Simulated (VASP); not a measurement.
Mo2H: single point with PBE

Crystal: Mo2H.

```
Mo H
1.0
     2.31448   -1.54888   -0.07573
     2.31448    1.54888   -0.07573
    -0.59288    0.00000    4.75204
Mo H
2 1
Direct
  0.79663 0.79663 0.73028
  0.20337 0.20337 0.26972
  0.50000 0.50000 0.00000
```

```
Program             : VASP 6.6.1
Task                : single point
Functional          : PBE
Potentials or basis : VASP PAW PBE potentials, release 64 (Mo_sv, H)
Cutoff              : 520 eV
k mesh              : 16 × 16 × 10
Occupations         : gaussian, width 0.1 eV
Spin                : no spin polarisation
```

* Pressure: 0.4 GPa
* Largest force: 0.006 eV/Å
* Band gap on the k mesh: zero (an odd number of electrons rules out a gap without spin polarisation)

Forces in eV/Å, atoms in the order of the input:
```
Mo   0.004  0.000  0.005
Mo  -0.004  0.000 -0.005
H    0.000  0.000  0.000
```

Levels at points of the mesh, in eV from the Fermi level:
```csv
k point,band 10,band 11,band 12,band 13,band 14,band 15,band 16,band 17,band 18,band 19
"(0.00, 0.00, 0.00)",-5.09,-2.72,-2.16,-1.43,-0.92,-0.49,0.55,0.69,1.44,2.14
"(0.50, 0.00, 0.00)",-4.32,-4.24,-2.14,-1.96,-1.81,0.47,2.31,2.66,2.83,4.76
"(0.50, 0.50, 0.00)",-4.89,-4.85,-2.72,-1.48,-0.99,1.86,3.26,3.74,3.86,4.08
"(0.00, 0.00, 0.50)",-5.44,-3.34,-2.50,-1.85,-1.18,0.16,0.28,0.63,1.56,2.38
"(0.50, 0.00, 0.50)",-5.05,-3.64,-2.94,-1.24,0.35,1.60,1.63,2.16,2.59,3.58
"(0.50, 0.50, 0.50)",-4.60,-4.03,-2.93,-1.15,-0.02,0.07,0.10,3.62,4.22,4.39
```

It took 4.2 min on 1 thread of AMD EPYC 9R45 96-Core Processor (Zen 5) (shared host), peak memory 0.47 GiB.
